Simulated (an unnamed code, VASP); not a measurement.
Ge: VASP beside the unnamed code

File INCAR:

```
PREC     = Accurate       # precision mode
ENCUT    = 600            # plane-wave cutoff, eV
EDIFF    = 1E-7           # SCF threshold, eV
ISMEAR   = -1             # smearing method
SIGMA    = 0.1            # smearing width, eV
LREAL    = False          # projectors in reciprocal space
LASPH    = True           # aspherical terms in the spheres
NELM     = 100            # most SCF steps
ALGO     = Normal         # electronic algorithm
ISIF     = 3              # what is computed and relaxed
LWAVE    = False          # write WAVECAR
LCHARG   = False          # write CHGCAR
GGA      = PE             # functional
IBRION   = 2              # ionic algorithm
NSW      = 60             # ionic steps
EDIFFG   = -0.005         # ionic threshold
```

The input KPOINTS:

```
regular mesh
0
Gamma
  14 14 8
```

File POSCAR:

```
Ge
1.0
    3.0031658500      0.0000000000      0.0000000000
   -1.5015829250      2.6008179178      0.0000000000
    0.0000000000      0.0000000000      4.8651286769
Ge
2
Direct
    0.3333333333      0.6666666667      0.2500000000
    0.6666666667      0.3333333333      0.7500000000
```

Input for the unnamed code:

```yaml
crystal:
  lattice:
    - [3.00316585, 0.0, 0.0]
    - [-1.501582925, 2.6008179178, 0.0]
    - [0.0, 0.0, 4.8651286769]
  atoms:
    - { symbol: Ge, position: [0.3333333333, 0.6666666667, 0.25] }
    - { symbol: Ge, position: [0.6666666667, 0.3333333333, 0.75] }
kpoints:
  mp_grid: { grid: [14, 14, 8] }
scf:
  occupations: { method: fermi_dirac, width: 0.1 }
hamiltonian:
  xc: pbe
  pseudopotentials: { kind: paw }
output:
  forces: true
  stress: true
relax:
  f_tol: 0.005
  max_steps: 40
  cell: {}
```

Alike in both runs: task relaxation of cell and atoms; functional PBE; k mesh 14 × 14 × 8; occupations fermi-dirac, width 0.1 eV; no spin polarisation.

```csv
,VASP,unnamed code
version,VASP 6.6.1,unnamed code
potentials or method,"VASP PAW PBE potentials, release 64 (Ge_d)","PAW with the unnamed code's default frozen-core files, scalar-relativistic"
plane-wave cutoff (eV),600,420
valence electrons in the cell,28,28
```

The unnamed code gave:

| Item | Value |
| --- | --- |
| relaxed volume (Å³/atom) | 19.37 |
| relaxed length of the cell vector where the two differ most in proportion (Å) | 5.079 |

Problem. What did VASP give for the same quantities?

Solution. Relaxed volume (Å³/atom): 19.40; relaxed length of the cell vector where the two differ most in proportion (Å): 5.083.

Time and hardware:

- unnamed code: 21 s of wall time on 1 thread of an Arm Neoverse V1, started by `dft run input.yaml --threads 1 --pin off --max-ram 2048MiB --backend cpu --events-out ev --progress --plain --runs-dir out`.

Each run was timed once on a shared host, so it is rough. The unnamed code's time covers its whole relaxation, of 6 steps. The unnamed code was a development build. These times show the scale of the cost.
